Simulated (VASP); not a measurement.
# Hg (P4/mmm) in VASP: further runs

Hg is run at these levels: PBE; tasks: electric field gradients.

All numbers are computed with VASP 6.6.1; they aren't measurements. Logs are shortened: lines on timing, memory, paths and dates and some standing lists are left out, and cuts for length are marked.

## 1. The cell of the first run

The structure is tetragonal, space group P4/mmm (No. 123). Conventional cell: a = 3.034 Å, b = 3.034 Å, c = 3.217 Å, α = 90.00°, β = 90.00°, γ = 90.00°. Hg (site symmetry 4/mmm) has 6 Hg at 3.03 to 3.22 Å within 4.0 Å.

## 2. Electric field gradients, PBE (z stretched by +4 % at fixed volume)

Contents of INCAR:

```
SYSTEM = Hg
PREC = Accurate
ENCUT = 520
EDIFF = 1E-8
ISMEAR = -1
SIGMA = 0.05
LREAL = .FALSE.
LASPH = .TRUE.
NELM = 60
ALGO = Normal
ISIF = 2
LWAVE = .FALSE.
LCHARG = .FALSE.
GGA = PE
LEFG = .TRUE.
NBANDS = 12
```

Contents of KPOINTS:

```
regular mesh
0
G
  12 12 12
  0 0 0
```

Contents of POSCAR:

```
Hg
1.0
    3.0335295614      0.0000000000      0.0000000000
    0.0000000000      3.0335295614      0.0000000000
    0.0000000000      0.0000000000      3.2173494972
Hg
1
Direct
    0.0000000000      0.0000000000      0.0000000000
```

Potentials or basis: VASP PAW PBE potentials, release 64 (Hg).

Command:

```console
> cat potpaw_PBE.64/Hg/POTCAR > POTCAR
> mpirun -np 1 vasp_std > vasp.out
```

OUTCAR:

```text
SYSTEM = Hg
   PREC = Accurate
   ENCUT = 520
   EDIFF = 1E-8
   ISMEAR = -1
   LREAL = .FALSE.
   LASPH = .TRUE.
   NELM = 60
   ISIF = 2
   GGA = PE

 ion  position               nearest neighbor table
   1  0.000  0.000  0.000-

  LATTYP: Found a simple tetragonal cell.
 ALAT       =     3.0335295614
 C/A-ratio  =     1.0605960588

  Lattice vectors:

 A1 = (   3.0335295614,   0.0000000000,   0.0000000000)
 A2 = (   0.0000000000,   3.0335295614,   0.0000000000)
 A3 = (   0.0000000000,   0.0000000000,   3.2173494972)

Analysis of symmetry for initial positions (statically):
=====================================================================
 Subroutine PRICEL returns:
 Original cell was already a primitive cell.

 Routine SETGRP: Setting up the symmetry group for a
 simple tetragonal supercell.

 Subroutine GETGRP returns: Found 16 space group operations
 (whereof 16 operations were pure point group operations)
 out of a pool of 16 trial point group operations.

The static configuration has the point symmetry D_4h.

Analysis of symmetry for dynamics (positions and initial velocities):
=====================================================================
 Subroutine PRICEL returns:
 Original cell was already a primitive cell.

 Routine SETGRP: Setting up the symmetry group for a
 simple tetragonal supercell.

 Subroutine GETGRP returns: Found 16 space group operations
 (whereof 16 operations were pure point group operations)
 out of a pool of 16 trial point group operations.

The dynamic configuration has the point symmetry D_4h.

 Subroutine INISYM returns: Found 16 space group operations
 (whereof 16 operations are pure point group operations),
 and found     1 'primitive' translations

----------------------------------------------------------------------------------------

                                     Primitive cell

  volume of cell :      29.6070

  direct lattice vectors                    reciprocal lattice vectors
     3.033529561  0.000000000  0.000000000     0.329649004  0.000000000  0.000000000
     0.000000000  3.033529561  0.000000000     0.000000000  0.329649004  0.000000000
     0.000000000  0.000000000  3.217349497     0.000000000  0.000000000  0.310814850

  length of vectors
     3.033529561  3.033529561  3.217349497     0.329649004  0.329649004  0.310814850

  position of ions in fractional coordinates (direct lattice)
     0.000000000  0.000000000  0.000000000

  ion indices of the primitive-cell ions
   primitive index   ion index
                 1           1

----------------------------------------------------------------------------------------

 KPOINTS: regular mesh

Automatic generation of k-mesh.
 Grid dimensions read from file:
 generate k-points for:   12   12   12

 Generating k-lattice:

  Cartesian coordinates                     Fractional coordinates (reciprocal lattice)
     0.027470750  0.000000000  0.000000000     0.083333333  0.000000000  0.000000000
     0.000000000  0.027470750  0.000000000     0.000000000  0.083333333  0.000000000
     0.000000000  0.000000000  0.025901237     0.000000000  0.000000000  0.083333333

  Length of vectors
     0.027470750  0.027470750  0.025901237

  Shift w.r.t. Gamma in fractional coordinates (k-lattice)
     0.000000000  0.000000000  0.000000000

 Subroutine IBZKPT returns following result:
 ===========================================

 Found    196 irreducible k-points:

 Following reciprocal coordinates:
            Coordinates               Weight
  0.000000  0.000000  0.000000      1.000000
  0.083333  0.000000  0.000000      4.000000
  0.166667  0.000000  0.000000      4.000000
  0.250000  0.000000  0.000000      4.000000
  0.333333  0.000000  0.000000      4.000000
  0.416667  0.000000  0.000000      4.000000
[... 16 lines left out ...]
  0.333333  0.333333  0.000000      4.000000
  0.416667  0.333333  0.000000      8.000000
 [... further k-points ...]
   k-points           NKPTS =    196   k-points in BZ     NKDIM =    196   number of bands    NBANDS=     12
   number of dos      NEDOS =    301   number of ions     NIONS =      1
   total plane-waves  NPLWV =  13824
   dimension x,y,z NGX =    24 NGY =   24 NGZ =   24
   dimension x,y,z NGXF=    48 NGYF=   48 NGZF=   48
   ions per type =               1
   NGX,Y,Z   is equivalent  to a cutoff of  13.15, 13.15, 12.40 a.u.
   NGXF,Y,Z  is equivalent  to a cutoff of  26.31, 26.31, 24.80 a.u.
 SYSTEM =  Hg
   PREC   = accura    normal or accurate (medium, high low for compatibility)
   ISTART =      0    job   : 0-new  1-cont  2-samecut
   ICHARG =      2    charge: 1-file 2-atom 10-const
   ISPIN  =      1    spin polarized calculation?
   LNONCOLLINEAR =      F non collinear calculations
   LSORBIT =      F    spin-orbit coupling
   LASPH  =      T    aspherical Exc in radial PAW
   ENCUT  =  520.0 eV  38.22 Ry    6.18 a.u.   5.64  5.64  5.98*2*pi/ulx,y,z
   NELM   =     60;   NELMIN=  2; NELMDL= -5     # of ELM steps
   EDIFF  = 0.1E-07   stopping-criterion for ELM
   LREAL  =      F    real-space projection
   EDIFFG = 0.1E-06   stopping-criterion for IOM
   NSW    =      0    number of steps for IOM
   IBRION =     -1    ionic relax: 0-MD 1-quasi-New 2-CG
   NFREE  =      0    steps in history (QN), initial steepest desc. (CG)
   ISIF   =      2    stress and relaxation
   ISYM   =      2    0-nonsym 1-usesym 2-fastsym
   POTIM  = 0.5000    time-step for ionic-motion
   TEBEG  =    0.0;   TEEND  =   0.0 temperature during run
   PSTRESS=    0.0 pullay stress
   NELECT =      12.0000    total number of electrons
   NUPDOWN=      -1.0000    fix difference up-down
   EMIN   =  10.00;   EMAX   =-10.00  energy-range for DOS
   EFERMI =   0.00;   METHOD = LEGACY
   ISMEAR =    -1;   SIGMA  =   0.05  broadening in eV -4-tet -1-fermi 0-gaus
   EFERMI_NEDOS =   21; number of points for ismear=-14 and -15
   IALGO  =     38    algorithm
   IMIX   =      4    mixing-type and parameters
     AMIX     =   0.40;   BMIX     =  1.00
     AMIX_MAG =   1.60;   BMIX_MAG =  1.00
  volume/ion in A,a.u.               =      29.61       199.80
  Fermi-wavevector in a.u.,A,eV,Ry     =   1.211538  2.289475 19.970960  1.467824
  Thomas-Fermi vector in A             =   2.347050
   LORBIT       =      0    0 simple, 1 ext, 2 COOP (PROOUT), +10 PAW based schemes
   GGA     = PE    functional components
   LHFCALC =     F    Hartree Fock is set to
   AEXX    =    0.0000 exact exchange contribution
   IVDW    =     0    specifies the selected vdW correction
   LEPSILON=     F    determine dielectric tensor
   LRPA    =     F    only Hartree local field effects (RPA)
 non-spin polarized calculation
  energy-cutoff  :      520.00
  volume of cell :       29.61
 maximum number of plane-waves:       824
 NGX is ok and might be reduce to    24
   NGX = 11   NGY = 11   NGZ = 11

 number of electron      12.0000005 magnetization

 Free energy of the ion-electron system (eV)
  ---------------------------------------------------
  ext. energy  EPLUGINS =         0.00000000
  ---------------------------------------------------
  free energy    TOTEN  =        -0.15816208 eV

  energy without entropy =       -0.15468655  energy(sigma->0) =       -0.15642431

 E-fermi :   1.3597     XC(G=0):  -9.5452

 val. band max:        1.3468231468   @ k =   0.5000   0.3333   0.3333
 cond. band min:       1.3768268586   @ k =   0.4167   0.3333   0.4167
 fundamental gap:      0.0300037118
 Fermi energy:         1.3597225506

 k-point     1 :       0.0000    0.0000    0.0000
  band No.  band energies     occupation
      1      -6.5403      2.00000
      2      -6.4311      2.00000
      3      -6.1118      2.00000
      4      -4.5973      2.00000
      5      -4.5973      2.00000
      6      -4.4906      2.00000
      7       9.6244      0.00000
      8      11.5155      0.00000
      9      11.5155      0.00000
     10      13.5583      0.00000
     11      15.7065      0.00000
     12      16.4525      0.00000

 k-point     2 :       0.0833    0.0000    0.0000
  band No.  band energies     occupation
      1      -6.4586      2.00000
      2      -6.3252      2.00000
      3      -6.0849      2.00000
      4      -4.6454      2.00000
      5      -4.5933      2.00000
      6      -4.5341      2.00000
      7       9.7989      0.00000
      8      10.1307      0.00000
      9      11.6918      0.00000
     10      13.8098      0.00000
     11      15.9924      0.00000
     12      17.4935      0.00000
[... 316 lines left out ...]
 k-point    24 :       0.4167    0.3333    0.0000
  band No.  band energies     occupation
      1      -5.8997      2.00000
      2      -5.7112      2.00000
      3      -5.1389      2.00000
      4      -5.0109      2.00000
      5      -4.5424      2.00000
      6      -0.9000      2.00000
      7       3.2805      0.00000
      8       6.3431      0.00000
      9      10.8777      0.00000
     10      15.5178      0.00000
     11      16.2722      0.00000
     12      18.3240      0.00000

 [... further k-points ...]

------------------------ aborting loop because EDIFF is reached ----------------------------------------

  FORCE on cell =-STRESS in cart. coord.  units (eV):
  Direction    XX          YY          ZZ          XY          YZ          ZX
  --------------------------------------------------------------------------------------
  -------------------------------------------------------------------------------------
  Total        0.1644195      0.1644195     -0.0699398      0.0000000      0.0000000      0.0000000
  in kB        8.8975264      8.8975264     -3.7847745      0.0000000      0.0000000      0.0000000
  external PRESSURE =       4.6700928 kB  Pullay stress =       0.0000000 kB

 VOLUME and BASIS-vectors are now :
 -----------------------------------------------------------------------------
  energy-cutoff  :      520.00
  volume of cell :       29.61
      direct lattice vectors                 reciprocal lattice vectors
     3.033529561  0.000000000  0.000000000     0.329649004  0.000000000  0.000000000
     0.000000000  3.033529561  0.000000000     0.000000000  0.329649004  0.000000000
     0.000000000  0.000000000  3.217349497     0.000000000  0.000000000  0.310814850

 POSITION                                       TOTAL-FORCE (eV/Angst)
 -----------------------------------------------------------------------------------
      0.00000      0.00000      0.00000         0.000000      0.000000      0.000000
 -----------------------------------------------------------------------------------
    total drift:                                0.000000      0.000000      0.000000

  FREE ENERGIE OF THE ION-ELECTRON SYSTEM (eV)
  ---------------------------------------------------
  free  energy   TOTEN  =        -0.1581620754 eV

  energy  without entropy=       -0.1546865509  energy(sigma->0) =       -0.15642431

 Electric field gradients (V/A^2)
---------------------------------------------------------------------
 ion       V_xx      V_yy      V_zz      V_xy      V_xz      V_yz
---------------------------------------------------------------------
   1     -36.052   -36.052    72.103    -0.000     0.000     0.000
---------------------------------------------------------------------

 Electric field gradients after diagonalization (V/A^2)
 (convention: |V_zz| > |V_xx| > |V_yy|)
----------------------------------------------------------------------
 ion       V_xx      V_yy      V_zz     asymmetry (V_yy - V_xx)/ V_zz
----------------------------------------------------------------------
   1     -36.052   -36.052    72.103       0.000
----------------------------------------------------------------------

           NMR quadrupolar parameters

 Cq : quadrupolar parameter    Cq=e*Q*V_zz/h
 eta: asymmetry parameters     (V_yy - V_xx)/ V_zz
 Q  : nuclear electric quadrupole moment in mb (millibarn)
----------------------------------------------------------------------
 ion       Cq(MHz)       eta       Q (mb)
----------------------------------------------------------------------
   1       0.174       0.000       1.000
----------------------------------------------------------------------
```

Wall time 61 s (1 thread of Intel Xeon 8259CL, shared host); peak memory 0.19 GiB.

What came out:

- Free energy: -0.1582 eV
- Pressure: 0.5 GPa
- Band gap on the k mesh: zero (bands 6 and 7 overlap by 5.22 eV)
- Largest electric field gradient by atom: Hg +72.1 V/Å²

Levels at points of the mesh, in eV from the Fermi level:
```tsv
k point	band 3	band 4	band 5	band 6	band 7	band 8	band 9	band 10
(0.00, 0.00, 0.00)	-7.47	-5.96	-5.96	-5.85	8.26	10.16	10.16	12.20
(0.50, 0.00, 0.00)	-6.62	-6.46	-5.90	-2.66	-1.32	11.86	13.34	13.90
(0.50, 0.50, 0.00)	-6.51	-6.51	-5.28	0.73	1.80	1.80	7.33	16.33
(0.00, 0.00, 0.50)	-6.34	-6.34	-5.82	-3.51	-1.48	13.16	13.16	14.42
(0.50, 0.00, 0.50)	-6.40	-6.25	-5.48	-0.05	1.20	1.67	6.91	17.15
(0.50, 0.50, 0.50)	-7.16	-5.49	-5.26	3.74	4.35	4.35	4.86	8.69
```

Electric field gradients, principal values (V/Å²):
```
atom    least   middle  greatest (by size)
1 Hg  -36.052  -36.052              72.103
```

Caveat: without QUAD_EFG the Cq values of the log hold for a quadrupole moment of 1 mb, not for the nuclei; spin-orbit coupling is left out, which moves the levels of the heavy elements.

## 3. Electric field gradients, PBE (z stretched by +4 % at fixed volume)

Contents of INCAR:

```
PREC = Accurate
ENCUT = 520
EDIFF = 1E-8
ISMEAR = -1
SIGMA = 0.05
LREAL = False
LASPH = True
NELM = 80
ALGO = Normal
ISIF = 2
LWAVE = False
LCHARG = False
GGA = PE
LEFG = True
NBANDS = 12
```

Contents of KPOINTS:

```
regular mesh
0
Gamma
  12 12 12
```

POSCAR is that of step 2.

Potentials or basis: VASP PAW PBE potentials, release 64 (Hg).

Command:

```console
> cat potpaw_PBE.64/Hg/POTCAR > POTCAR
> mpirun -np 1 vasp_std > vasp.out
```

OUTCAR:

```text
PREC = Accurate
   ENCUT = 520
   EDIFF = 1E-8
   ISMEAR = -1
   LREAL = False
   LASPH = True
   NELM = 80
   ISIF = 2
   GGA = PE

 ion  position               nearest neighbor table
   1  0.000  0.000  0.000-

  LATTYP: Found a simple tetragonal cell.
 ALAT       =     3.0335295614
 C/A-ratio  =     1.0605960588

  Lattice vectors:

 A1 = (   3.0335295614,   0.0000000000,   0.0000000000)
 A2 = (   0.0000000000,   3.0335295614,   0.0000000000)
 A3 = (   0.0000000000,   0.0000000000,   3.2173494972)

Analysis of symmetry for initial positions (statically):
=====================================================================
 Subroutine PRICEL returns:
 Original cell was already a primitive cell.

[... 543 lines left out ...]
  in kB        8.8975264      8.8975264     -3.7847745      0.0000000      0.0000000      0.0000000
  external PRESSURE =       4.6700928 kB  Pullay stress =       0.0000000 kB

 VOLUME and BASIS-vectors are now :
 -----------------------------------------------------------------------------
  energy-cutoff  :      520.00
  volume of cell :       29.61
      direct lattice vectors                 reciprocal lattice vectors
     3.033529561  0.000000000  0.000000000     0.329649004  0.000000000  0.000000000
     0.000000000  3.033529561  0.000000000     0.000000000  0.329649004  0.000000000
     0.000000000  0.000000000  3.217349497     0.000000000  0.000000000  0.310814850

 POSITION                                       TOTAL-FORCE (eV/Angst)
 -----------------------------------------------------------------------------------
      0.00000      0.00000      0.00000         0.000000      0.000000      0.000000
 -----------------------------------------------------------------------------------
    total drift:                                0.000000      0.000000      0.000000

  FREE ENERGIE OF THE ION-ELECTRON SYSTEM (eV)
  ---------------------------------------------------
  free  energy   TOTEN  =        -0.1581620754 eV

  energy  without entropy=       -0.1546865509  energy(sigma->0) =       -0.15642431

 Electric field gradients (V/A^2)
---------------------------------------------------------------------
 ion       V_xx      V_yy      V_zz      V_xy      V_xz      V_yz
---------------------------------------------------------------------
   1     -36.052   -36.052    72.103    -0.000     0.000     0.000
---------------------------------------------------------------------

 Electric field gradients after diagonalization (V/A^2)
 (convention: |V_zz| > |V_xx| > |V_yy|)
----------------------------------------------------------------------
 ion       V_xx      V_yy      V_zz     asymmetry (V_yy - V_xx)/ V_zz
----------------------------------------------------------------------
   1     -36.052   -36.052    72.103       0.000
----------------------------------------------------------------------

           NMR quadrupolar parameters

 Cq : quadrupolar parameter    Cq=e*Q*V_zz/h
 eta: asymmetry parameters     (V_yy - V_xx)/ V_zz
 Q  : nuclear electric quadrupole moment in mb (millibarn)
----------------------------------------------------------------------
 ion       Cq(MHz)       eta       Q (mb)
----------------------------------------------------------------------
   1       0.174       0.000       1.000
----------------------------------------------------------------------
```

OSZICAR:

```text
N       E                     dE             d eps       ncg     rms          rms(c)
DAV:   1     0.718752177983E+02    0.71875E+02   -0.64264E+03  4976   0.931E+02
DAV:   2     0.113729605385E+01   -0.70738E+02   -0.66225E+02  5124   0.218E+02
DAV:   3    -0.184528751086E+00   -0.13218E+01   -0.13210E+01  5576   0.334E+01
DAV:   4    -0.186119647193E+00   -0.15909E-02   -0.15909E-02  5156   0.123E+00
DAV:   5    -0.186122698294E+00   -0.30511E-05   -0.30511E-05  5692   0.503E-02    0.250E+00
DAV:   6    -0.159800091368E+00    0.26323E-01   -0.68382E-02  5448   0.286E+00    0.197E+00
DAV:   7    -0.158095103629E+00    0.17050E-02   -0.82401E-03  5432   0.838E-01    0.952E-01
DAV:   8    -0.158128423377E+00   -0.33320E-04   -0.86005E-04  5052   0.349E-01    0.314E-02
DAV:   9    -0.158153667532E+00   -0.25244E-04   -0.14588E-05  5304   0.341E-02    0.100E-02
DAV:  10    -0.158162098814E+00   -0.84313E-05   -0.92798E-06  4884   0.284E-02    0.141E-03
DAV:  11    -0.158162070622E+00    0.28192E-07   -0.12526E-07  5360   0.239E-03    0.116E-03
DAV:  12    -0.158162075364E+00   -0.47421E-08   -0.14884E-08  5180   0.105E-03
   1 F= -.15816208E+00 E0= -.15642431E+00  d E =-.347552E-02
```

Run time: 52 s. Hardware: 1 thread of Intel Xeon 8259CL, shared host; peak memory 0.19 GiB.

Results:

| Property | Result |
| --- | --- |
| Free energy | -0.1582 eV |
| Pressure | 0.5 GPa |
| Band gap on the k mesh | zero (bands 6 and 7 overlap by 5.22 eV) |
| Largest electric field gradient by atom | Hg +72.1 V/Å² |

Levels at points of the mesh, in eV from the Fermi level:
| k point | band 3 | band 4 | band 5 | band 6 | band 7 | band 8 | band 9 | band 10 |
| --- | --- | --- | --- | --- | --- | --- | --- | --- |
| (0.00, 0.00, 0.00) | -7.47 | -5.96 | -5.96 | -5.85 | 8.26 | 10.16 | 10.16 | 12.20 |
| (0.50, 0.00, 0.00) | -6.62 | -6.46 | -5.90 | -2.66 | -1.32 | 11.86 | 13.34 | 13.90 |
| (0.50, 0.50, 0.00) | -6.51 | -6.51 | -5.28 | 0.73 | 1.80 | 1.80 | 7.33 | 16.33 |
| (0.00, 0.00, 0.50) | -6.34 | -6.34 | -5.82 | -3.51 | -1.48 | 13.16 | 13.16 | 14.42 |
| (0.50, 0.00, 0.50) | -6.40 | -6.25 | -5.48 | -0.05 | 1.20 | 1.67 | 6.91 | 17.15 |
| (0.50, 0.50, 0.50) | -7.16 | -5.49 | -5.26 | 3.74 | 4.35 | 4.35 | 4.86 | 8.69 |

Electric field gradients, principal values (V/Å²):
```csv
atom,least,middle,greatest (by size)
1 Hg,-36.052,-36.052,72.103
```

Caveat: without QUAD_EFG the Cq values of the log hold for a quadrupole moment of 1 mb, not for the nuclei; spin-orbit coupling is left out, which moves the levels of the heavy elements.
